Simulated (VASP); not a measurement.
A run of VASP 6.6.1 is set up as follows.

Contents of INCAR:

```
SYSTEM = CrPb
PREC     = Accurate       ! precision mode
ENCUT    = 520            ! plane-wave cutoff, eV
EDIFF    = 1E-7           ! SCF threshold, eV
ISMEAR   = 0              ! smearing method
SIGMA    = 0.1            ! smearing width, eV
LREAL    = .FALSE.        ! projectors in reciprocal space
LASPH    = .TRUE.         ! aspherical terms in the spheres
NELM     = 80             ! most SCF steps
ALGO     = Normal         ! electronic algorithm
ISIF     = 2              ! what is computed and relaxed
LWAVE    = .FALSE.        ! write WAVECAR
LCHARG   = .FALSE.        ! write CHGCAR
GGA      = PS             ! functional
NBANDS   = 20             ! bands
```

The input KPOINTS:

```
regular mesh
0
G
  12 12 12
  0 0 0
```

POSCAR

```
CrPb
1.0
    3.4858517531      0.0000000000      0.0000000000
    0.0000000000      3.4858517531      0.0000000000
    0.0000000000      0.0000000000      3.4858517531
Cr Pb
1 1
Direct
    0.0000000000      0.0000000000      0.0000000000
    0.5000000000      0.5000000000      0.5000000000
```

Potentials or basis: VASP PAW PBE potentials, release 64 (Cr_pv, Pb_d).

The run is started by

```console
$ cat potpaw_PBE.64/Cr_pv/POTCAR potpaw_PBE.64/Pb_d/POTCAR > POTCAR
$ mpirun -np 1 vasp_std > vasp.out
```

**Question.** Estimate the pressure.

**Answer.** -15.0 GPa.

**Question.** Estimate the band gap on the k mesh.

**Answer.** Zero (bands 13 and 14 overlap by 0.95 eV).

Caveat: the cell stands under tension; the PAW data sets were made with another functional, which shifts forces and pressure a little; spin-orbit coupling is left out, which moves the levels of the heavy elements; the run has no spin polarisation. Spin polarisation is off, so any magnetic state and its effect on volume and gap are missing.

Time and hardware: the PBEsol single point behind this (2 atoms in its input) took 37 s on one MPI rank of Intel Xeon Platinum 8488C (Sapphire Rapids). The host was shared with other jobs.
